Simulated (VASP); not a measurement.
BaCd3Se4, 8 atoms in the cell. It takes space group Amm2 (No. 38, orthorhombic). The conventional cell has a = 4.482 Å, b = 4.299 Å, c = 26.077 Å, α = 90.00°, β = 90.00°, γ = 90.00°. Ba (site symmetry mm2) has 6 Se at 3.16 to 3.39 Å and 2 Cd at 3.84 Å and 2 Ba at 4.30 Å within 4.3 Å. Cd (site symmetry mm2) has 4 Se at 2.66 to 2.71 Å within 3.5 Å. Cd (site symmetry mm2) has 4 Se at 2.66 to 2.71 Å within 3.5 Å. Within 3.5 Å of Cd (site symmetry mm2) lie 4 Se at 2.65 to 2.78 Å. Within 3.5 Å of Se (site symmetry mm2) lie 4 Cd at 2.66 to 2.71 Å. Within 3.5 Å of Se (site symmetry mm2) lie 4 Cd at 2.65 to 2.71 Å. Within 3.7 Å of Se (site symmetry mm2) lie 2 Cd at 2.78 Å and 4 Ba at 3.39 Å. Se (site symmetry mm2) has 2 Cd at 2.66 Å and 2 Ba at 3.16 Å within 3.5 Å. 

| Property | Result |
| --- | --- |
| Program | VASP 6.6.1 |
| Task | single point |
| Functional | PBE |
| Potentials or basis | VASP PAW PBE potentials, release 64 (Ba_sv, Cd, Se) |
| Cutoff | 520 eV |
| k mesh | 4 × 4 × 4 |
| Occupations | gaussian, width 0.1 eV |
| Spin | no spin polarisation |
| Dipole correction | no |
| Further INCAR settings | ALGO = Normal; EDIFF = 1e-06; NBANDS = 45 |

Potentials or basis: VASP PAW PBE potentials, release 64 (Ba_sv, Cd, Se).

Command:

```console
$ cat potpaw_PBE.64/Ba_sv/POTCAR potpaw_PBE.64/Cd/POTCAR potpaw_PBE.64/Se/POTCAR > POTCAR
$ mpirun -np 1 vasp_std > vasp.out
```

Hardware: 1 thread of Intel Xeon 8259CL, on a shared host.

Q: Estimate the wall time of this run.

A: It took 7 min on 1 thread of Intel Xeon 8259CL (shared host), peak memory 0.43 GiB. Counts: scf iterations 16, k points 21.
